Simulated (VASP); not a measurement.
Wanted: the native input for a VASP 6.6.1 run.

* Task: single point
* Functional: PBE
* Potentials or basis: VASP PAW PBE potentials, release 64 (Br, Y_sv, Au)
* Cutoff: 520 eV
* k mesh: 4 × 4 × 2
* Occupations: fermi-dirac, width 0.05 eV
* Spin: no spin polarisation
* Dipole correction: no
* Further INCAR settings: ALGO = Normal; EDIFF = 1e-06; NBANDS = 38

The structure of YAuBr lies in POSCAR:

```
YAuBr
1.0
    2.2503660000      4.0381350000      0.0101210000
   -2.4473590000      4.1518690000     -0.0756830000
    0.1364700000     -0.0602030000      7.3714280000
Br Y Au
2 2 2
Direct
    0.6822490167      0.6478515734      0.4791704278
    0.3213221153      0.3163564018      0.9976648623
   -0.0309537816      1.0394013547      0.2343855622
    0.9881476099     -0.0133927453      0.7470312882
    0.6623740266      0.6593709680      0.0684288425
    0.3822384711      0.3326974621      0.5667961359
```

One way to write it, as run:

INCAR

```
SYSTEM = YAuBr
PREC     = Accurate       ! precision mode
ENCUT    = 520            ! plane-wave cutoff, eV
EDIFF    = 1E-6           ! SCF threshold, eV
ISMEAR   = -1             ! smearing method
SIGMA    = 0.05           ! smearing width, eV
LREAL    = .FALSE.        ! projectors in reciprocal space
LASPH    = .TRUE.         ! aspherical terms in the spheres
NELM     = 100            ! most SCF steps
ALGO     = Normal         ! electronic algorithm
ISIF     = 2              ! what is computed and relaxed
LWAVE    = .FALSE.        ! write WAVECAR
LCHARG   = .TRUE.         ! write CHGCAR
GGA      = PE             ! functional
LELF     = .TRUE.         ! ELF
LVHAR    = .TRUE.       
NBANDS   = 38             ! bands
```

KPOINTS

```
Automatic mesh
0
G
  4 4 2
  0 0 0
```

Potentials or basis: VASP PAW PBE potentials, release 64 (Br, Y_sv, Au).

Command:

```console
$ cat potpaw_PBE.64/Br/POTCAR potpaw_PBE.64/Y_sv/POTCAR potpaw_PBE.64/Au/POTCAR > POTCAR
$ mpirun -np 1 vasp_std > vasp.out
```

Results of the run:

```json
{
  "Pressure": "6.9 GPa",
  "Largest force": "1.532 eV/Å",
  "Band gap on the k mesh": "zero (bands 29 and 30 overlap by 0.49 eV)"
}
```

Caveat: the k points lie up to 0.43 Å⁻¹ apart; spin-orbit coupling is left out, which moves the levels of the heavy elements; forces of over 1 eV/Å act on the atoms, so gaps and moduli don't describe the material at rest.

It took 86 s on 1 thread of Intel(R) Xeon(R) Platinum 8488C (Sapphire Rapids), on a shared host, peak memory 0.32 GiB.
